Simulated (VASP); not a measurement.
A run of VASP 6.6.1:

File INCAR:

```
SYSTEM = C2SO2
  ALGO = Normal
  EDIFF = 1E-6
  ENCUT = 1000
  GGA = CA
  GGA_COMPAT = .False.
  ISIF = 2
  ISMEAR = -1
  LASPH = .True.
  LCHARG = .True.
  LELF = .True.
  LREAL = Auto
  LVHAR = .True.
  LWAVE = .False.
  NBANDS = 52
  NELM = 120
  PREC = Accurate
  SIGMA = 0.02
```

File KPOINTS:

```
k-points
0
Gamma
  1 1 1
  0 0 0
```

POSCAR

```
C2SO2
1.0
    6.3832220000      0.0000000000      0.0000000000
    0.0000000000      6.3832220000      0.0000000000
    0.0000000000      0.0000000000      6.3832220000
O C S
6 6 3
Direct
    0.7823635149      0.6736879902      0.0474368587
   -0.1261431923      0.8992010618      0.6926126022
    0.0250187131      0.2281293052      0.6429981599
    0.7732928606      0.5345576262      0.6431704866
    0.6156765345      0.1315949845      0.8555867241
    0.2474142369      0.1246862478      0.3885341917
    0.6590715473      0.5619732480      0.1261431923
    0.0263816612      0.8245365742      0.6734843313
    0.1037250467      0.3104545009      0.7944263884
    0.9068774359      0.5226827455      0.5215861206
    0.5542185436      0.1094274960      0.6774321808
    0.1648227181      0.0883879646      0.2339414170
    0.5348552815      0.3965552193      0.2483855332
    0.2439520355      0.7364149328      0.6155512060
    0.2387195683      0.4227958858      0.9688680732
```

Potentials or basis: VASP PAW LDA potentials, release 64 (O_h, C_h, S).

The run is started by

```console
$ cat potpaw_LDA.64/O_h/POTCAR potpaw_LDA.64/C_h/POTCAR potpaw_LDA.64/S/POTCAR > POTCAR
$ mpirun -np 1 vasp_gam > vasp.out
```

Hardware: 1 thread of AMD EPYC 7R43 64-Core Processor (Zen 3) (shared host).

Question: Estimate the wall time of this run.

Answer: Run time: 2.1 min on 1 thread of AMD EPYC 7R43 64-Core Processor (Zen 3), on a shared host, peak memory 0.46 GiB. Counts: scf iterations 17, k points 1.
